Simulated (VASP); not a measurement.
The system is BaH2.

```xyz
6
Lattice="4.4620 0.0000 0.0000 -2.2310 3.8642 0.0000 0.0000 0.0000 6.0553" Properties=species:S:1:pos:R:3 pbc="T T T"
Ba    2.2310    1.2881    4.5415
Ba    0.0000    2.5762    1.5138
H     0.0000    2.5762    4.5415
H     2.2310    1.2881    1.5138
H     0.0000    0.0000    3.0276
H     0.0000    0.0000    0.0000
```

* Program: VASP 6.6.1
* Task: relaxation of cell and atoms
* Functional: PBEsol
* Potentials or basis: VASP PAW PBE potentials, release 64 (Ba_sv, H)
* Cutoff: 600 eV
* k mesh: 9 × 9 × 6
* Occupations: gaussian, width 0.02 eV
* Spin: no spin polarisation

At the start: pressure -1.7 GPa; volume 17.40 Å³/atom.

Q: Where does the relaxation end?

A: Over 6 steps the energy falls by 5.4 meV/atom and the volume is 16.43 Å³/atom (-5.6 %); space group P6_3/mmc (No. 194, to 0.1 Å) before and after.

The path:
| step | energy change (eV) | largest force (eV/Å) | pressure (GPa) | volume (Å³) |
| --- | --- | --- | --- | --- |
| 1 | 0.0000 | 0.0000 | -1.71 | 104.41 |
| 2 | -0.0224 | 0.0000 | -0.83 | 101.62 |
| 3 | -0.0285 | 0.0000 | -0.07 | 99.48 |
| 4 | -0.0286 | 0.0000 | 0.00 | 99.29 |
| 5 | -0.0305 | 0.0000 | 0.00 | 99.10 |
| 6 | -0.0326 | 0.0000 | 0.02 | 98.58 |

Final structure:
```
Ba H
1.0
     4.40867    0.00000    0.00000
    -2.20434    3.81802    0.00000
     0.00000    0.00000    5.85631
Ba H
2 4
Cartesian
  2.2043 1.2727 4.3922
  0.0000 2.5453 1.4641
  0.0000 2.5453 4.3922
  2.2043 1.2727 1.4641
  4.4087 0.0000 2.9282
  4.4087 0.0000 0.0000
```

Caveat: the PAW data sets were made with another functional, which shifts forces and pressure a little.

The PBEsol cell relaxation behind this (6 atoms in its input) needed 4.3 min of wall time on one MPI rank of AMD EPYC 7R13 (Zen 3). Command: `mpirun -np 1 vasp_std > vasp.out`. The host was shared, so the time is rough.
